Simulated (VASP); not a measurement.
Write the native input for VASP 6.6.1 that does the following.

* Task: relaxation of cell and atoms
* Functional: PBEsol
* Dispersion: D3(BJ)
* Potentials or basis: VASP PAW PBE potentials, release 64 (Bi_d)
* Cutoff: 500 eV
* k mesh: 16 × 16 × 16
* Occupations: gaussian, width 0.1 eV
* Spin: no spin polarisation
* Target pressure: 20.2 GPa
* Dipole correction: no
* Further INCAR settings: ALGO = Normal; EDIFF = 1e-07; IBRION = 2; EDIFFG = -0.002; NSW = 100; ISIF = 3

The structure of Bi lies in POSCAR:

```
Bi
1.0
   -1.8082683533      1.8082683533      1.8082683533
    1.8082683533     -1.8082683533      1.8082683533
    1.8082683533      1.8082683533     -1.8082683533
Bi
1
Direct
    0.0000000000      0.0000000000      0.0000000000
```

This isn't the form of Bi at room conditions, which is rhombohedral.

The input as run:

INCAR

```
ALGO = Normal ; EDIFF = 1E-7
EDIFFG = -0.002 ; ENCUT = 500
GGA = PS ; GGA_COMPAT = False
IBRION = 2 ; ISIF = 3
ISMEAR = 0 ; IVDW = 12
LASPH = True ; LCHARG = False
LREAL = False ; LWAVE = False
NELM = 120 ; NELMIN = 4
NSW = 100 ; PREC = Accurate
PSTRESS = 202.0 ; SIGMA = 0.1
```

KPOINTS

```
k-points
0
Gamma
  16 16 16
```

Potentials or basis: VASP PAW PBE potentials, release 64 (Bi_d).

Launch:

```bash
$ cat potpaw_PBE.64/Bi_d/POTCAR > POTCAR
$ mpirun -np 1 vasp_std > vasp.out
```

Results of the run:

| Quantity | Value |
| --- | --- |
| Energy change on relaxing (the run minimises the enthalpy) | +0.2 meV/atom |
| Ionic steps | 5 |
| Pressure after relaxing | 20.2 GPa |
| Band gap on the k mesh | zero (an odd number of electrons rules out a gap without spin polarisation) |
| Dispersion energy per atom | -0.697 eV |

Caveat: the cell is relaxed towards a set pressure, so the run minimises the enthalpy, not the energy; the PAW data sets were made with another functional, which shifts forces and pressure a little; spin-orbit coupling is left out, which moves the levels of the heavy elements.

It took 81 s on 1 thread of AMD EPYC (Zen 3), with other jobs on the host, peak memory 0.14 GiB.
